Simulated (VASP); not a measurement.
# Tl2HO3 (P1) in VASP: notebook

Runs on Tl2HO3. Level: PBE. Tasks: single point.

Everything below comes from runs of VASP 6.6.1. Logs are shortened: lines on timing, memory, paths and dates and some standing lists are left out, and cuts for length are marked.

**1. The cell of the first run**

The typed cell holds 12 atoms: a = 5.197 Å, b = 6.596 Å, c = 7.034 Å, α = 115.64°, β = 68.32°, γ = 113.28°.

**2. Single point, PBE**

The input, INCAR:

```
SYSTEM = Tl2HO3
  PREC = Accurate
  ENCUT = 520
  EDIFF = 1E-6
  ISMEAR = -1
  SIGMA = 0.05
  LREAL = .False.
  LASPH = .True.
  NELM = 100
  ALGO = Normal
  ISIF = 2
  LWAVE = .False.
  LCHARG = .False.
  GGA = PE
  NBANDS = 57
```

The input, KPOINTS:

```
Automatic mesh
0
Gamma
  3 3 3
  0 0 0
```

The input, POSCAR:

```
Tl2HO3
1.0
   -0.0033170000      5.1972500000      0.0014090000
    6.0605640000     -2.6024950000     -0.0051690000
   -2.2020450000      2.5983650000     -6.1542920000
Tl O H
4 6 2
Direct
    0.0613786975      0.8201873245      0.6909714284
    0.9366384064      0.1796302312      0.3119553337
    0.3635291160      0.4737935227      0.7390957683
    0.6374522160      0.5334976780      0.2576506803
    0.3757778221      0.1945315460      0.9937087706
    0.1789502461      0.8184110910      0.0076993055
    0.6203746697      0.8005769297      0.0041715482
    0.8284732316      0.1966181811      0.9912426969
    0.6513039823      0.9989172920      0.6821730727
    0.3500535722      0.9987832671      0.3238134484
    0.6085294871      0.1243659118      0.9048312252
    0.3150344906      0.8683975849      0.1071840817
```

Potentials or basis: VASP PAW PBE potentials, release 64 (Tl_d, O, H).

Run with:

```console
$ cat potpaw_PBE.64/Tl_d/POTCAR potpaw_PBE.64/O/POTCAR potpaw_PBE.64/H/POTCAR > POTCAR
$ mpirun -np 1 vasp_std > vasp.out
```

OUTCAR:

```text
SYSTEM = Tl2HO3
   PREC = Accurate
   ENCUT = 520
   EDIFF = 1E-6
   ISMEAR = -1
   LREAL = .False.
   LASPH = .True.
   NELM = 100
   ISIF = 2
   GGA = PE

 ion  position               nearest neighbor table
   1  0.061  0.820  0.691-   6 2.52   7 2.53   9 2.80   8 2.84   9 2.84   5 2.85  10 2.95   3 3.42
                             3 3.42   4 3.79   4 3.82   2 3.84   3 3.87   2 3.91
   2  0.937  0.180  0.312-   5 2.54   8 2.57  10 2.78   6 2.79  10 2.88   7 2.89   9 2.97   4 3.45
                             4 3.48   3 3.77   4 3.81   3 3.82   1 3.84   1 3.91
   3  0.364  0.474  0.739-   7 2.45   6 2.51   4 3.29   1 3.42   1 3.42   2 3.77   2 3.82   1 3.87

   4  0.637  0.533  0.258-   5 2.48   8 2.49   7 3.04   3 3.29   2 3.45   2 3.48   1 3.79   2 3.81
                             1 3.82
   5  0.376  0.195  0.994-  11 1.30   4 2.48   2 2.54   1 2.85
   6  0.179  0.818  0.008-  12 1.04   3 2.51   1 2.52   2 2.79
   7  0.620  0.801  0.004-   3 2.45   1 2.53   2 2.89   4 3.04
   8  0.828  0.197  0.991-  11 1.32   4 2.49   2 2.57   1 2.84
   9  0.651  0.999  0.682-  11 1.40   1 2.80   1 2.84   2 2.97
  10  0.350  0.999  0.324-   2 2.78   2 2.88   1 2.95
  11  0.609  0.124  0.905-   5 1.30   8 1.32   9 1.40
  12  0.315  0.868  0.107-   6 1.04

  LATTYP: Found a triclinic cell.
 ALAT       =     6.5957139827
 B/A-ratio  =     1.5612886563
 C/A-ratio  =     0.7879740181
 COS(alpha) =     0.0007005198
 COS(beta)  =     0.3951602158
 COS(gamma) =     0.7366389255

  Lattice vectors:

 A1 = (   6.0605640000,  -2.6024950000,  -0.0051690000)
 A2 = (   8.2592920000,  -0.0036100000,   6.1505320000)
 A3 = (   0.0033170000,  -5.1972500000,  -0.0014090000)

Analysis of symmetry for initial positions (statically):
=====================================================================
 Subroutine PRICEL returns:
 Original cell was already a primitive cell.

 Routine SETGRP: Setting up the symmetry group for a
 triclinic supercell.

 Subroutine GETGRP returns: Found  1 space group operations
 (whereof  1 operations were pure point group operations)
 out of a pool of  2 trial point group operations.

The static configuration has the point symmetry C_1 .

Analysis of symmetry for dynamics (positions and initial velocities):
=====================================================================
 Subroutine PRICEL returns:
 Original cell was already a primitive cell.

 Routine SETGRP: Setting up the symmetry group for a
 triclinic supercell.

 Subroutine GETGRP returns: Found  1 space group operations
 (whereof  1 operations were pure point group operations)
 out of a pool of  2 trial point group operations.

The dynamic configuration has the point symmetry C_1 .

 Subroutine INISYM returns: Found  1 space group operations
 (whereof  1 operations are pure point group operations),
 and found     1 'primitive' translations

----------------------------------------------------------------------------------------

                                     Primitive cell

  volume of cell :     193.8696

  direct lattice vectors                    reciprocal lattice vectors
    -0.003317000  5.197250000  0.001409000     0.082684149  0.192448211  0.051667435
     6.060564000 -2.602495000 -0.005169000     0.165002923  0.000121300 -0.058987887
    -2.202045000  2.598365000 -6.154292000    -0.000119656  0.000043958 -0.162426855

  length of vectors
     5.197251249  6.595713983  7.033904526     0.215737123  0.175229992  0.162426905

  position of ions in fractional coordinates (direct lattice)
     0.061378697  0.820187324  0.690971428
     0.936638406  0.179630231  0.311955334
     0.363529116  0.473793523  0.739095768
     0.637452216  0.533497678  0.257650680
     0.375777822  0.194531546  0.993708771
     0.178950246  0.818411091  0.007699305
     0.620374670  0.800576930  0.004171548
     0.828473232  0.196618181  0.991242697
     0.651303982  0.998917292  0.682173073
     0.350053572  0.998783267  0.323813448
     0.608529487  0.124365912  0.904831225
     0.315034491  0.868397585  0.107184082

  ion indices of the primitive-cell ions
   primitive index   ion index
                 1           1
                 2           2
                 3           3
                 4           4
                 5           5
                 6           6
                 7           7
                 8           8
                 9           9
                10          10
                11          11
                12          12

----------------------------------------------------------------------------------------

 KPOINTS: Automatic mesh

Automatic generation of k-mesh.
 Grid dimensions read from file:
 generate k-points for:    3    3    3

 Generating k-lattice:

  Cartesian coordinates                     Fractional coordinates (reciprocal lattice)
     0.027561383  0.064149404  0.017222478     0.333333333 -0.000000000  0.000000000
     0.055000974  0.000040433 -0.019662629    -0.000000000  0.333333333  0.000000000
    -0.000039885  0.000014653 -0.054142285     0.000000000 -0.000000000  0.333333333

  Length of vectors
     0.071912374  0.058409997  0.054142302

  Shift w.r.t. Gamma in fractional coordinates (k-lattice)
     0.000000000  0.000000000  0.000000000

 Subroutine IBZKPT returns following result:
 ===========================================

 Found     14 irreducible k-points:

 Following reciprocal coordinates:
            Coordinates               Weight
  0.000000  0.000000  0.000000      1.000000
  0.333333 -0.000000  0.000000      2.000000
  0.000000  0.333333  0.000000      2.000000
  0.333333  0.333333  0.000000      2.000000
 -0.333333  0.333333 -0.000000      2.000000
  0.000000  0.000000  0.333333      2.000000
  0.333333 -0.000000  0.333333      2.000000
 -0.333333  0.000000  0.333333      2.000000
  0.000000  0.333333  0.333333      2.000000
  0.333333  0.333333  0.333333      2.000000
 -0.333333  0.333333  0.333333      2.000000
 -0.000000 -0.333333  0.333333      2.000000
  0.333333 -0.333333  0.333333      2.000000
 -0.333333 -0.333333  0.333333      2.000000
   k-points           NKPTS =     14   k-points in BZ     NKDIM =     14   number of bands    NBANDS=     57
   number of dos      NEDOS =    301   number of ions     NIONS =     12
   total plane-waves  NPLWV = 108000
   dimension x,y,z NGX =    40 NGY =   50 NGZ =   54
   dimension x,y,z NGXF=    80 NGYF=  100 NGZF=  108
   ions per type =               4   6   2
   NGX,Y,Z   is equivalent  to a cutoff of  12.79, 12.60, 12.76 a.u.
   NGXF,Y,Z  is equivalent  to a cutoff of  25.59, 25.21, 25.53 a.u.
 SYSTEM =  Tl2HO3
   PREC   = accura    normal or accurate (medium, high low for compatibility)
   ISTART =      0    job   : 0-new  1-cont  2-samecut
   ICHARG =      2    charge: 1-file 2-atom 10-const
   ISPIN  =      1    spin polarized calculation?
   LNONCOLLINEAR =      F non collinear calculations
   LSORBIT =      F    spin-orbit coupling
   LASPH  =      T    aspherical Exc in radial PAW
   ENCUT  =  520.0 eV  38.22 Ry    6.18 a.u.   9.66 12.26 13.08*2*pi/ulx,y,z
   NELM   =    100;   NELMIN=  2; NELMDL= -5     # of ELM steps
   EDIFF  = 0.1E-05   stopping-criterion for ELM
   LREAL  =      F    real-space projection
   EDIFFG = 0.1E-04   stopping-criterion for IOM
   NSW    =      0    number of steps for IOM
   IBRION =     -1    ionic relax: 0-MD 1-quasi-New 2-CG
   NFREE  =      0    steps in history (QN), initial steepest desc. (CG)
   ISIF   =      2    stress and relaxation
   ISYM   =      2    0-nonsym 1-usesym 2-fastsym
   POTIM  = 0.5000    time-step for ionic-motion
   TEBEG  =    0.0;   TEEND  =   0.0 temperature during run
   PSTRESS=    0.0 pullay stress
   NELECT =      90.0000    total number of electrons
   NUPDOWN=      -1.0000    fix difference up-down
   EMIN   =  10.00;   EMAX   =-10.00  energy-range for DOS
   EFERMI =   0.00;   METHOD = LEGACY
   ISMEAR =    -1;   SIGMA  =   0.05  broadening in eV -4-tet -1-fermi 0-gaus
   EFERMI_NEDOS =   21; number of points for ismear=-14 and -15
   IALGO  =     38    algorithm
   IMIX   =      4    mixing-type and parameters
     AMIX     =   0.40;   BMIX     =  1.00
     AMIX_MAG =   1.60;   BMIX_MAG =  1.00
  volume/ion in A,a.u.               =      16.16       109.02
  Fermi-wavevector in a.u.,A,eV,Ry     =   1.267610  2.395436 21.862328  1.606836
  Thomas-Fermi vector in A             =   2.400749
   LORBIT       =      0    0 simple, 1 ext, 2 COOP (PROOUT), +10 PAW based schemes
   GGA     = PE    functional components
   LHFCALC =     F    Hartree Fock is set to
   AEXX    =    0.0000 exact exchange contribution
   IVDW    =     0    specifies the selected vdW correction
   LEPSILON=     F    determine dielectric tensor
   LRPA    =     F    only Hartree local field effects (RPA)
 non-spin polarized calculation
  energy-cutoff  :      520.00
  volume of cell :      193.87
 maximum number of plane-waves:      5243
 NGX is ok and might be reduce to    40
   NGX = 19   NGY = 25   NGZ = 27

 number of electron      89.9999999 magnetization

 Free energy of the ion-electron system (eV)
  ---------------------------------------------------
  ext. energy  EPLUGINS =         0.00000000
  ---------------------------------------------------
  free energy    TOTEN  =       -43.53415969 eV

  energy without entropy =      -43.41223513  energy(sigma->0) =      -43.47319741

 E-fermi :   2.6032     XC(G=0):  -9.6610

 val. band max:        2.5981855128   @ k =  -0.3333   0.3333   0.3333
 cond. band min:       2.6116529203   @ k =   0.3333  -0.3333   0.3333
 fundamental gap:      0.0134674075
 Fermi energy:         2.6032266288

 k-point     1 :       0.0000    0.0000    0.0000
  band No.  band energies     occupation
      1     -15.9300      2.00000
      2     -15.1195      2.00000
      3     -13.7981      2.00000
      4     -13.2527      2.00000
      5     -13.1177      2.00000
      6     -13.0505      2.00000
[... 829 lines left out ...]
     56       9.5045      0.00000
     57       9.7503      0.00000

------------------------ aborting loop because EDIFF is reached ----------------------------------------

  FORCE on cell =-STRESS in cart. coord.  units (eV):
  Direction    XX          YY          ZZ          XY          YZ          ZX
  --------------------------------------------------------------------------------------
  -------------------------------------------------------------------------------------
  Total       -3.0734451     -0.5274539     -5.2132928     -0.2419856     -1.6329464      0.0716042
  in kB      -25.3995646     -4.3589845    -43.0836932     -1.9998171    -13.4949950      0.5917514
  external PRESSURE =     -24.2807474 kB  Pullay stress =       0.0000000 kB

 VOLUME and BASIS-vectors are now :
 -----------------------------------------------------------------------------
  energy-cutoff  :      520.00
  volume of cell :      193.87
      direct lattice vectors                 reciprocal lattice vectors
    -0.003317000  5.197250000  0.001409000     0.082684149  0.192448211  0.051667435
     6.060564000 -2.602495000 -0.005169000     0.165002923  0.000121300 -0.058987887
    -2.202045000  2.598365000 -6.154292000    -0.000119656  0.000043958 -0.162426855

 POSITION                                       TOTAL-FORCE (eV/Angst)
 -----------------------------------------------------------------------------------
      3.44904     -0.02014     -4.25659         1.145407     -0.090244     -0.432728
      0.39861      5.21103     -1.91947        -1.001478     -0.252341      0.543935
      1.24273      2.57675     -4.55055        -0.488525      0.017801     -0.756825
      2.66382      2.59404     -1.58752         0.465775     -0.016083      0.771521
     -1.01047      4.02876     -6.11605         0.829393     -0.753609     -0.166300
      4.94249     -1.17986     -0.05136        -1.291617     -1.724637      0.561742
      4.84070      1.15158     -0.02894        -0.786981      1.393850      0.079870
     -0.99389      6.36969     -6.10025         0.789836      0.775114     -0.072026
      4.54967      2.55785     -4.20254        -0.157695     -0.079642      1.258377
      5.33898      0.06137     -1.99751         0.093803      0.805185     -1.359416
     -1.24077      5.19010     -5.56838         0.078590      0.091404     -0.261011
      5.02591     -0.34418     -0.66369         0.323491     -0.166797     -0.167139
 -----------------------------------------------------------------------------------
    total drift:                               -0.000530     -0.000528     -0.000107

  FREE ENERGIE OF THE ION-ELECTRON SYSTEM (eV)
  ---------------------------------------------------
  free  energy   TOTEN  =       -43.5341596919 eV

  energy  without entropy=      -43.4122351260  energy(sigma->0) =      -43.47319741
```

It took 7 min on 1 thread of Intel Xeon Platinum 8375C at 2.90GHz (Ice Lake), shared host; peak memory 0.38 GiB.

Results:

```
Free energy            : -43.5342 eV
Pressure               : -2.4 GPa
Largest force          : 2.227 eV/Å
Band gap on the k mesh : zero (band 45 reaches 2.68 eV, above the bottom of band 46 at 2.54 eV)
```

Forces on the atoms (eV/Å):
```
Tl   1.145 -0.090 -0.433
Tl  -1.001 -0.252  0.544
Tl  -0.489  0.018 -0.757
Tl   0.466 -0.016  0.772
O    0.829 -0.754 -0.166
O   -1.292 -1.725  0.562
O   -0.787  1.394  0.080
O    0.790  0.775 -0.072
O   -0.158 -0.080  1.258
O    0.094  0.805 -1.359
H    0.079  0.091 -0.261
H    0.323 -0.167 -0.167
```

Levels at points of the mesh, in eV from the Fermi level:
```csv
k point,band 42,band 43,band 44,band 45,band 46,band 47,band 48,band 49
"(0.00, 0.00, 0.00)",-0.50,-0.25,-0.11,-0.08,-0.06,0.13,0.36,2.39
```

Caveat: the k points lie up to 0.45 Å⁻¹ apart; spin-orbit coupling is left out, which moves the levels of the heavy elements; forces of over 1 eV/Å act on the atoms, so gaps and moduli don't describe the material at rest.

(Part 1 of 2 ends here.)
